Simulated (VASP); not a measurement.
A run of VASP 6.6.1:

The input INCAR:

```
SYSTEM = Be2CdTe3
ALGO = Normal ; EDIFF = 1E-6
ENCUT = 600 ; GGA = PE
GGA_COMPAT = .FALSE. ; ISIF = 2
ISMEAR = 0 ; LASPH = .TRUE.
LCHARG = .TRUE. ; LELF = .TRUE.
LREAL = .FALSE. ; LVHAR = .TRUE.
LWAVE = .FALSE. ; NBANDS = 26
NELM = 120 ; PREC = Accurate
SIGMA = 0.2
```

KPOINTS

```
k-points
0
G
  4 4 2
  0 0 0
```

File POSCAR:

```
Be2CdTe3
1.0
    5.4749809971     -0.0000000037      0.0000000000
   -2.7374904953      4.7414726305      0.0000000000
    0.0000000000      0.0000000000      9.0793788834
Be Cd Te
2 1 3
Direct
    0.0000000000      0.0000000000      0.2602130207
    0.0000000000      0.0000000000      0.7397869793
    0.0000000000      0.0000000000      0.0000000000
    0.3333333333      0.6666666667      0.0000000000
    0.6666666667      0.3333333333      0.0000000000
    0.0000000000      0.0000000000      0.5000000000
```

Potentials or basis: VASP PAW PBE potentials, release 64 (Be, Cd, Te).

The run is started by

```bash
$ cat potpaw_PBE.64/Be/POTCAR potpaw_PBE.64/Cd/POTCAR potpaw_PBE.64/Te/POTCAR > POTCAR
$ mpirun -np 1 vasp_std > vasp.out
```

Hardware: 1 thread of Intel Xeon 8481C (shared host).

Task: How long does it take, and how much memory?

Result: It took 88 s on 1 thread of Intel Xeon 8481C, on a shared host, peak memory 0.46 GiB. Counts: scf iterations 13, k points 8.
